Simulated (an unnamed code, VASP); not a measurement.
HC8Cl in VASP and in the unnamed code

The input INCAR:

```
ALGO     = Normal         # electronic algorithm
DIPOL    = 0.5 0.5 0.235
EDIFF    = 1E-6           # SCF threshold, eV
ENCUT    = 520            # plane-wave cutoff, eV
GGA      = PE             # functional
GGA_COMPAT= False        
IDIPOL   = 3            
ISIF     = 2              # what is computed and relaxed
ISMEAR   = 0              # smearing method
IVDW     = 12             # dispersion correction
LASPH    = True           # aspherical terms in the spheres
LCHARG   = False          # write CHGCAR
LDIPOL   = True         
LREAL    = False          # projectors in reciprocal space
LWAVE    = False          # write WAVECAR
NBANDS   = 31             # bands
NELM     = 120            # most SCF steps
NELMDL   = -8           
PREC     = Accurate       # precision mode
SIGMA    = 0.1            # smearing width, eV
```

KPOINTS

```
k-points
0
Gamma
  6 6 1
```

Contents of POSCAR:

```
HC8Cl
1.0
    4.9314011751      0.0000000000      0.0000000000
   -2.4657005876      4.2707186939      0.0000000000
    0.0000000000      0.0000000000     18.0000000000
C Cl H
8 1 1
Direct
    0.1666666667      0.3333333333      0.2222222222
    0.1666666667      0.8333333333      0.2222222222
    0.6666666667      0.3333333333      0.2222222222
    0.6666666667      0.8333333333      0.2222222222
    0.3333333333      0.1666666667      0.2222222222
    0.3333333333      0.6666666667      0.2222222222
    0.8333333333      0.1666666667      0.2222222222
    0.8333333333      0.6666666667      0.2222222222
    0.0206635381      0.3333333333      0.2844444444
    0.3126697953      0.3333333333      0.2844444444
```

Input for the unnamed code:

```yaml
crystal:
  lattice:
    - [4.9314011751, 0.0, 0.0]
    - [-2.4657005876, 4.2707186939, 0.0]
    - [0.0, 0.0, 18.0]
  atoms:
    - { symbol: C, position: [0.1666666667, 0.3333333333, 0.2222222222] }
    - { symbol: C, position: [0.1666666667, 0.8333333333, 0.2222222222] }
    - { symbol: C, position: [0.6666666667, 0.3333333333, 0.2222222222] }
    - { symbol: C, position: [0.6666666667, 0.8333333333, 0.2222222222] }
    - { symbol: C, position: [0.3333333333, 0.1666666667, 0.2222222222] }
    - { symbol: C, position: [0.3333333333, 0.6666666667, 0.2222222222] }
    - { symbol: C, position: [0.8333333333, 0.1666666667, 0.2222222222] }
    - { symbol: C, position: [0.8333333333, 0.6666666667, 0.2222222222] }
    - { symbol: Cl, position: [0.0206635381, 0.3333333333, 0.2844444444] }
    - { symbol: H, position: [0.3126697953, 0.3333333333, 0.2844444444] }
basis:
  ecutwfc: 420
kpoints:
  mp_grid: { grid: [6, 6, 1] }
hamiltonian:
  xc: pbe
  pseudopotentials: { kind: paw, paw: { folder: soft_1 } }
  dispersion: d3bj
scf:
  occupations: { method: gaussian, width: 0.1 }
output:
  forces: true
  eigenvalues: true
efield:
  axis: 3
  dipole_correction: true
  ramp_width: 0.04
```

Alike in both runs: task single point; functional PBE; dispersion D3(BJ); k mesh 6 × 6 × 1; occupations gaussian, width 0.1 eV; no spin polarisation.

```csv
,VASP,unnamed code
version,VASP 6.6.1,unnamed code
potentials or method,"VASP PAW PBE potentials, release 64 (C, Cl, H), cutoff 520 eV","scalar-relativistic, plane waves, PAW"
valence electrons in the cell,40,40
```

```csv
,VASP,unnamed code,unnamed code less VASP
gap on the k mesh at the Fermi level (eV),0.15,0.13,-0.016
least direct gap on the mesh (eV),0.31,0.29,-0.021
rms of the force components (eV/Å),10.100,10.372,+0.2718
```

Atom by atom the forces differ by 0.286 eV/Å (rms over components).

Cost of the runs:

|  | VASP | unnamed code |
| --- | --- | --- |
| wall time | not given | 24 s |
| run on | 1 core | 1 thread |
| processor | Intel Xeon 8259CL | Arm Neoverse V1 |
| launch command | `mpirun -np 1 vasp_std > vasp.out` | `dft run input.yaml --threads 1 --pin off --max-ram 3072MiB --backend cpu --events-out ev --progress --plain --runs-dir out` |

Each time is that of a single run on a shared host, so it is rough. A time includes anything else that the run computed. The unnamed code was a development build.
